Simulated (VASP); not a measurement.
# Mg (Im-3m) in VASP: equation of state with revPBE

Aim: the equation of state of Mg with revPBE.

Program: VASP 6.6.1. These are calculated values, not measurements. Logs are shortened: lines on timing, memory, paths and dates and some standing lists are left out, and cuts for length are marked.

**1. The cell of the first run**

It takes space group Im-3m (No. 229, cubic). Conventional cell: a = 3.546 Å, b = 3.546 Å, c = 3.546 Å, α = 90.00°, β = 90.00°, γ = 90.00°. Mg (site symmetry m-3m) has 14 Mg at 3.07 to 3.55 Å within 4.0 Å.

This isn't the form of Mg at room conditions, which is hcp.

**2. Equation of state, revPBE**

POSCAR.step1

```
Mg
1.0
   -1.7179011731      1.7179011731      1.7179011731
    1.7179011731     -1.7179011731      1.7179011731
    1.7179011731      1.7179011731     -1.7179011731
Mg
1
Direct
    0.0000000000      0.0000000000      0.0000000000
```

POSCAR.step2

```
Mg
1.0
   -1.7365754750      1.7365754750      1.7365754750
    1.7365754750     -1.7365754750      1.7365754750
    1.7365754750      1.7365754750     -1.7365754750
Mg
1
Direct
    0.0000000000      0.0000000000      0.0000000000
```

POSCAR.step3

```
Mg
1.0
   -1.7548565603      1.7548565603      1.7548565603
    1.7548565603     -1.7548565603      1.7548565603
    1.7548565603      1.7548565603     -1.7548565603
Mg
1
Direct
    0.0000000000      0.0000000000      0.0000000000
```

POSCAR.step4

```
Mg
1.0
   -1.7727644967      1.7727644967      1.7727644967
    1.7727644967     -1.7727644967      1.7727644967
    1.7727644967      1.7727644967     -1.7727644967
Mg
1
Direct
    0.0000000000      0.0000000000      0.0000000000
```

POSCAR.step5

```
Mg
1.0
   -1.7903177620      1.7903177620      1.7903177620
    1.7903177620     -1.7903177620      1.7903177620
    1.7903177620      1.7903177620     -1.7903177620
Mg
1
Direct
    0.0000000000      0.0000000000      0.0000000000
```

POSCAR.step6

```
Mg
1.0
   -1.8075334120      1.8075334120      1.8075334120
    1.8075334120     -1.8075334120      1.8075334120
    1.8075334120      1.8075334120     -1.8075334120
Mg
1
Direct
    0.0000000000      0.0000000000      0.0000000000
```

POSCAR.step7

```
Mg
1.0
   -1.8244272268      1.8244272268      1.8244272268
    1.8244272268     -1.8244272268      1.8244272268
    1.8244272268      1.8244272268     -1.8244272268
Mg
1
Direct
    0.0000000000      0.0000000000      0.0000000000
```

INCAR

```
SYSTEM = Mg
GGA      = RE             ! functional
ISMEAR   = 1              ! smearing method
SIGMA    = 0.1            ! smearing width, eV
LWAVE    = .FALSE.        ! write WAVECAR
LCHARG   = .FALSE.        ! write CHGCAR
ISIF     = 2              ! what is computed and relaxed
NSW      = 0              ! ionic steps
ENCUT    = 690            ! plane-wave cutoff, eV
PREC     = Accurate       ! precision mode
LASPH    = .TRUE.         ! aspherical terms in the spheres
LREAL    = .FALSE.        ! projectors in reciprocal space
ALGO     = Normal         ! electronic algorithm
EDIFF    = 1E-7           ! SCF threshold, eV
NELM     = 120            ! most SCF steps
GGA_COMPAT= .FALSE.
```

KPOINTS

```
k-points
0
Gamma
  13 13 13
```

Potentials or basis: VASP PAW PBE potentials, release 64 (Mg_sv_GW).

Command:

```sh
cat potpaw_PBE.64/Mg_sv_GW/POTCAR > POTCAR
cp POSCAR.step1 POSCAR
mpirun -np 1 vasp_std > vasp.out
cp POSCAR.step2 POSCAR
mpirun -np 1 vasp_std > vasp.out
cp POSCAR.step3 POSCAR
mpirun -np 1 vasp_std > vasp.out
cp POSCAR.step4 POSCAR
mpirun -np 1 vasp_std > vasp.out
cp POSCAR.step5 POSCAR
mpirun -np 1 vasp_std > vasp.out
cp POSCAR.step6 POSCAR
mpirun -np 1 vasp_std > vasp.out
cp POSCAR.step7 POSCAR
mpirun -np 1 vasp_std > vasp.out
```

OUTCAR:

```text
SYSTEM = Mg
   GGA = RE
   ISMEAR = 1
   ISIF = 2
   NSW = 0
   ENCUT = 690
   PREC = Accurate
   LASPH = .TRUE.
   LREAL = .FALSE.
   EDIFF = 1E-7
   NELM = 120

 Found     84 irreducible k-points:

 Following reciprocal coordinates:
            Coordinates               Weight
  0.000000  0.000000  0.000000      1.000000
  0.076923  0.000000  0.000000     12.000000
  0.153846  0.000000  0.000000     12.000000
  0.230769  0.000000  0.000000     12.000000
  0.307692  0.000000  0.000000     12.000000
  0.384615  0.000000  0.000000     12.000000
   k-points           NKPTS =     84   k-points in BZ     NKDIM =     84   number of bands    NBANDS=      9
   number of dos      NEDOS =    301   number of ions     NIONS =      1
   total plane-waves  NPLWV =  21952
   dimension x,y,z NGX =    28 NGY =   28 NGZ =   28
   dimension x,y,z NGXF=    56 NGYF=   56 NGZF=   56
   ions per type =               1
   NGX,Y,Z   is equivalent  to a cutoff of  14.73, 14.73, 14.73 a.u.
   NGXF,Y,Z  is equivalent  to a cutoff of  29.46, 29.46, 29.46 a.u.
 SYSTEM =  Mg
   PREC   = accura    normal or accurate (medium, high low for compatibility)
   ISTART =      0    job   : 0-new  1-cont  2-samecut
   ICHARG =      2    charge: 1-file 2-atom 10-const
   ISPIN  =      1    spin polarized calculation?
   LNONCOLLINEAR =      F non collinear calculations
   LSORBIT =      F    spin-orbit coupling
   LASPH  =      T    aspherical Exc in radial PAW
   ENCUT  =  690.0 eV  50.71 Ry    7.12 a.u.   6.77  6.77  6.77*2*pi/ulx,y,z
   NELM   =    120;   NELMIN=  2; NELMDL=  0     # of ELM steps
   EDIFF  = 0.1E-06   stopping-criterion for ELM
   LREAL  =      F    real-space projection
   EDIFFG = 0.1E-05   stopping-criterion for IOM
   NSW    =      0    number of steps for IOM
   IBRION =     -1    ionic relax: 0-MD 1-quasi-New 2-CG
   NFREE  =      0    steps in history (QN), initial steepest desc. (CG)
   ISIF   =      2    stress and relaxation
   ISYM   =      2    0-nonsym 1-usesym 2-fastsym
   POTIM  = 0.5000    time-step for ionic-motion
   TEBEG  =    0.0;   TEEND  =   0.0 temperature during run

   SCALEE = 1.0000    scale energy and forces
   PSTRESS=    0.0 pullay stress
   NELECT =      10.0000    total number of electrons
   NUPDOWN=      -1.0000    fix difference up-down
   EMIN   =  10.00;   EMAX   =-10.00  energy-range for DOS
   EFERMI =   0.00;   METHOD = LEGACY
   ISMEAR =     1;   SIGMA  =   0.10  broadening in eV -4-tet -1-fermi 0-gaus
   EFERMI_NEDOS =   21; number of points for ismear=-14 and -15
   IALGO  =     38    algorithm
   IMIX   =      4    mixing-type and parameters
     AMIX     =   0.40;   BMIX     =  1.00
     AMIX_MAG =   1.60;   BMIX_MAG =  1.00
  volume/ion in A,a.u.               =      24.29       163.92
  Fermi-wavevector in a.u.,A,eV,Ry     =   1.217853  2.301409 20.179706  1.483167
  Thomas-Fermi vector in A             =   2.353160
   LORBIT       =      0    0 simple, 1 ext, 2 COOP (PROOUT), +10 PAW based schemes
   GGA     = RE    functional components
   LHFCALC =     F    Hartree Fock is set to
   AEXX    =    0.0000 exact exchange contribution
   IVDW    =     0    specifies the selected vdW correction
   LEPSILON=     F    determine dielectric tensor
   LRPA    =     F    only Hartree local field effects (RPA)

   CSHIFT  =0.1000    complex shift for real part using Kramers Kronig

   OMEGAMAX=  -1.0    maximum frequency
 non-spin polarized calculation
 Methfessel and Paxton  Order N= 1 SIGMA  =   0.10
  energy-cutoff  :      690.00
  volume of cell :       24.29
 maximum number of plane-waves:      1016
   NGX = 13   NGY = 13   NGZ = 13

 number of electron      10.0000000 magnetization

 number of electron       9.9999985 magnetization

 Free energy of the ion-electron system (eV)
  ---------------------------------------------------
  ext. energy  EPLUGINS =         0.00000000
  ---------------------------------------------------
  free energy    TOTEN  =       -15.35307767 eV

  energy without entropy =      -15.35330819  energy(sigma->0) =      -15.35315451

 E-fermi :   2.9211     XC(G=0):  -8.4649

 val. band max:        2.9143842567   @ k =  -0.4615   0.4615   0.3077
 cond. band min:       3.0180862362   @ k =   0.3846   0.1538   0.0000
 fundamental gap:      0.1037019795
 Fermi energy:         2.9210884917

 k-point     1 :       0.0000    0.0000    0.0000
  band No.  band energies     occupation
      1     -73.3633      2.00000
      2     -39.9724      2.00000
      3     -39.9724      2.00000
      4     -39.9724      2.00000
      5      -3.8057      2.00000
      6      15.5618      0.00000
      7      15.5618      0.00000
      8      15.5618      0.00000
      9      17.4603      0.00000

 k-point     2 :       0.0769    0.0000    0.0000
  band No.  band energies     occupation
      1     -73.3634      2.00000
      2     -39.9744      2.00000
      3     -39.9731      2.00000
      4     -39.9725      2.00000
      5      -3.6712      2.00000
      6      14.0167      0.00000
      7      14.9092      0.00000
      8      14.9115      0.00000
      9      16.2875      0.00000

 k-point     3 :       0.1538    0.0000    0.0000
  band No.  band energies     occupation
      1     -73.3632      2.00000
      2     -39.9786      2.00000
      3     -39.9750      2.00000
      4     -39.9728      2.00000
      5      -3.2689      2.00000
      6      11.4515      0.00000
      7      13.8307      0.00000
      8      13.9550      0.00000
      9      15.1220      0.00000

 k-point     4 :       0.2308    0.0000    0.0000
  band No.  band energies     occupation
      1     -73.3627      2.00000
      2     -39.9845      2.00000
      3     -39.9770      2.00000
      4     -39.9728      2.00000
      5      -2.6024      2.00000
      6       8.9460      0.00000
      7      12.8611      0.00000
      8      13.1410      0.00000
      9      14.1849      0.00000

 k-point     5 :       0.3077    0.0000    0.0000
  band No.  band energies     occupation
      1     -73.3622      2.00000
      2     -39.9906      2.00000
      3     -39.9793      2.00000
      4     -39.9727      2.00000
      5      -1.6772      2.00000
      6       6.6226      0.00000
      7      12.1079      0.00000
      8      12.5219      0.00000
      9      13.4778      0.00000

 k-point     6 :       0.3846    0.0000    0.0000
  band No.  band energies     occupation
      1     -73.3618      2.00000
      2     -39.9956      2.00000
      3     -39.9812      2.00000
      4     -39.9728      2.00000
      5      -0.5019      2.00000
      6       4.5111     -0.00000
      7      11.5984      0.00000
      8      12.1079      0.00000
      9      13.0069      0.00000

 [... further k-points ...]

------------------------ aborting loop because EDIFF is reached ----------------------------------------

  FORCE on cell =-STRESS in cart. coord.  units (eV):
  Direction    XX          YY          ZZ          XY          YZ          ZX
  --------------------------------------------------------------------------------------
  -------------------------------------------------------------------------------------
  Total       -0.2392646     -0.2392646     -0.2392646      0.0000000      0.0000000     -0.0000000
  in kB      -15.7815423    -15.7815423    -15.7815423      0.0000000      0.0000000     -0.0000000
  external PRESSURE =     -15.7815423 kB  Pullay stress =       0.0000000 kB

 VOLUME and BASIS-vectors are now :
 -----------------------------------------------------------------------------
  energy-cutoff  :      690.00
  volume of cell :       24.29
      direct lattice vectors                 reciprocal lattice vectors
    -1.824427227  1.824427227  1.824427227     0.000000000  0.274058616  0.274058616
     1.824427227 -1.824427227  1.824427227     0.274058616  0.000000000  0.274058616
     1.824427227  1.824427227 -1.824427227     0.274058616  0.274058616  0.000000000

 POSITION                                       TOTAL-FORCE (eV/Angst)
 -----------------------------------------------------------------------------------
      0.00000      0.00000      0.00000         0.000000      0.000000      0.000000
 -----------------------------------------------------------------------------------
    total drift:                                0.000000     -0.000000      0.000000

  FREE ENERGIE OF THE ION-ELECTRON SYSTEM (eV)
  ---------------------------------------------------
  free  energy   TOTEN  =       -15.3530776718 eV

  energy  without entropy=      -15.3533081928  energy(sigma->0) =      -15.35315451
```

Wall time 2.2 min (1 thread of AMD EPYC 7R43 (Zen 3), shared host); peak memory 0.14 GiB.

What came out:

```
Equilibrium volume                      : 23.61 Å³/atom
Bulk modulus                            : 33 GPa
Pressure derivative of the bulk modulus : 3.7
```

Energy against volume, from the lowest point:
```csv
volume (Å³/atom),energy (meV/atom)
20.279,62.23
20.948,37.81
21.616,20.23
22.285,8.50
22.954,2.00
23.622,0.00
24.291,1.95
```

Caveat: the PAW data sets were made with another functional, which shifts forces and pressure a little.
